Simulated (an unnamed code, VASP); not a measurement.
**Two plane-wave programs on Hf2SnSe6**

Contents of INCAR:

```
SYSTEM = Hf2SnSe6
PREC = Accurate
ENCUT = 500
EDIFF = 1E-6
ISMEAR = 0
SIGMA = 0.2
LREAL = .False.
LASPH = .True.
NELM = 120
ALGO = Normal
ISIF = 2
LWAVE = .False.
LCHARG = .True.
GGA = PE
LELF = .True.
LVHAR = .True.
NBANDS = 45
GGA_COMPAT = .False.
```

The input KPOINTS:

```
regular mesh
0
Gamma
  6 6 4
  0 0 0
```

The input POSCAR:

```
Hf2SnSe6
1.0
    6.6105194389      0.0000000000      0.0000000000
   -3.3052597195      5.7248777663      0.0000000000
    0.0000000000      0.0000000000      7.2051010000
Hf Sn Se
2 1 6
Direct
    0.6666666667      0.3333333333      0.0000000000
    0.3333333333      0.6666666667      0.0000000000
    0.0000000000      0.0000000000      0.0000000000
    0.6604310000      0.6604310000      0.2202460000
    0.3395690000      0.0000000000      0.2202460000
    1.0000000000      0.3395690000      0.2202460000
    1.0000000000      0.6604310000      0.7797540000
    0.6604310000      0.0000000000      0.7797540000
    0.3395690000      0.3395690000      0.7797540000
```

Input for the unnamed code:

```yaml
crystal:
  lattice:
    - [6.6105194389, 0.0, 0.0]
    - [-3.3052597195, 5.7248777663, 0.0]
    - [0.0, 0.0, 7.205101]
  atoms:
    - { symbol: Hf, position: [0.6666666667, 0.3333333333, 0.0] }
    - { symbol: Hf, position: [0.3333333333, 0.6666666667, 0.0] }
    - { symbol: Sn, position: [0.0, 0.0, 0.0] }
    - { symbol: Se, position: [0.660431, 0.660431, 0.220246] }
    - { symbol: Se, position: [0.339569, 0.0, 0.220246] }
    - { symbol: Se, position: [1.0, 0.339569, 0.220246] }
    - { symbol: Se, position: [1.0, 0.660431, 0.779754] }
    - { symbol: Se, position: [0.660431, 0.0, 0.779754] }
    - { symbol: Se, position: [0.339569, 0.339569, 0.779754] }
basis:
  ecutwfc: 420
kpoints:
  mp_grid: { grid: [6, 6, 4] }
hamiltonian:
  xc: pbe
scf:
  occupations: { method: gaussian, width: 0.2 }
  lower_state_search: "off"
output:
  forces: true
  stress: true
  eigenvalues: true
```

Alike in both runs: task single point; functional PBE; k mesh 6 × 6 × 4; occupations gaussian, width 0.2 eV; no spin polarisation.

|  | VASP | unnamed code |
| --- | --- | --- |
| version | VASP 6.6.1 | unnamed code |
| potentials or method | VASP PAW PBE potentials, release 64 (Hf_pv, Sn_d, Se) | scalar-relativistic, plane waves, PAW |
| plane-wave cutoff (eV) | 500 | 420 |
| valence electrons in the cell | 70 | 162 |

|  | VASP | unnamed code | unnamed code less VASP |
| --- | --- | --- | --- |
| gap on the k mesh at the Fermi level (eV) | 0.16 | 0.15 | -0.006 |
| least direct gap on the mesh (eV) | 0.53 | 0.52 | -0.006 |
| pressure (GPa) | -0.1 | 0.0 | +0.17 |
| rms of the force components (eV/Å) | 0.022 | 0.007 | -0.0149 |

Atom by atom the forces differ by 0.017 eV/Å (rms over components). The functional is the same, so the differences come from potentials, cutoffs and numerics. VASP's potentials hold 70 valence electrons a cell and the unnamed code's 162, so a difference there can come from the potentials and not from the codes.

Spin-orbit coupling is off throughout.

Cost of the runs:

|  | unnamed code | VASP |
| --- | --- | --- |
| wall time | 15 s | not given |
| run on | 4 threads | 1 core |
| processor | Arm Neoverse N1 | virtual AMD Turin |
| launch command | `dft run input.yaml --threads 4 --pin off --max-ram 8192MiB --backend cpu --events-out ev --progress --plain --runs-dir out` | `mpirun -np 1 vasp_std > vasp.out` |

Each run was timed once on a host shared with other jobs, which can slow it. A time includes anything else that the run computed. The unnamed code was a development build.
